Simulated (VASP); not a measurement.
**Ba: single point with PBEsol+D3(BJ)**

The system is Ba.

```
Ba
1.0
     3.96599    0.00000    0.00000
     0.00000    3.96599    0.00000
     0.00000    0.00000    3.57520
Ba
1
Direct
  0.50000 0.50000 0.50000
```

```yaml
Program: VASP 6.6.1
Task: single point
Functional: PBEsol
Dispersion: D3(BJ)
Potentials_or_basis: VASP PAW PBE potentials, release 64 (Ba_sv)
Cutoff: 500 eV
k_mesh: 6 × 6 × 7
Occupations: gaussian, width 0.1 eV
Spin: no spin polarisation
Dipole_correction: no
Further_INCAR_settings: ALGO = Normal; EDIFF = 1e-06; NBANDS = 11
```

```yaml
Pressure: -0.7 GPa
Band_gap_on_the_k_mesh: zero (bands 5 and 6 overlap by 0.45 eV)
Dispersion_energy_per_atom: -0.283 eV
```

Stress tensor (GPa, compression positive):
```
-2.16  0.00  0.00
 0.00 -2.16  0.00
 0.00  0.00  2.12
```

Levels at points of the mesh, in eV from the Fermi level:
```
           k point  band 3  band 4  band 5  band 6  band 7  band 8
(0.00, 0.00, 0.00)  -13.88  -13.50   -2.62   -0.14   -0.09    4.82
(0.50, 0.00, 0.00)  -13.81  -13.44   -0.81    0.35    0.85    2.54
(0.50, 0.50, 0.00)  -14.49  -13.38   -1.08    0.33    3.44    3.44
```

Wall time 9.7 s on 1 thread of Intel Xeon 8481C, on a shared host, peak memory 0.18 GiB.

Caveat: the PAW data sets were made with another functional, which shifts forces and pressure a little; spin-orbit coupling is left out, which moves the levels of the heavy elements.
